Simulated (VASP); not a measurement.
# ZnO: single point with PBEsol

ZnO:

```
CELL_PARAMETERS angstrom
1.50837 0.87086 2.46057
-1.50837 0.87086 2.46057
0.00000 -1.74171 2.46057
ATOMIC_POSITIONS crystal
Zn 0.00000 0.00000 0.00000
O 0.50000 0.50000 0.50000
```

* Program: VASP 6.6.1
* Task: single point
* Functional: PBEsol
* Potentials or basis: VASP PAW PBE potentials, release 64 (Zn, O)
* Cutoff: 520 eV
* k mesh: 12 × 12 × 12
* Occupations: gaussian, width 0.1 eV
* Spin: no spin polarisation

| Property | Result |
| --- | --- |
| Pressure | 1.2 GPa |
| Band gap on the k mesh | 0.84 eV (least direct gap 2.27 eV) |

Stress tensor (GPa, compression positive):
```
1.19 0.00 0.00
0.00 1.19 0.00
0.00 0.00 1.36
```

Levels at points of the mesh, in eV from the valence-band top:
| k point | band 7 | band 8 | band 9 | band 10 | band 11 | band 12 |
| --- | --- | --- | --- | --- | --- | --- |
| (0.00, 0.00, 0.00) | -1.43 | -1.43 | -1.42 | 0.84 | 17.86 | 17.86 |
| (0.50, 0.00, 0.00) | -3.63 | 0.00 | 0.00 | 5.29 | 9.11 | 12.71 |
| (0.50, 0.50, 0.00) | -3.99 | -2.91 | -2.90 | 4.15 | 10.62 | 11.10 |
| (0.50, 0.50, 0.50) | -3.62 | 0.00 | 0.00 | 5.28 | 9.12 | 12.69 |

Run time: 16 s on 1 thread of Intel(R) Xeon(R) 6975P-C (Granite Rapids) (shared host), peak memory 0.18 GiB.

Caveat: the PAW data sets were made with another functional, which shifts forces and pressure a little. A k mesh can miss the band edges.
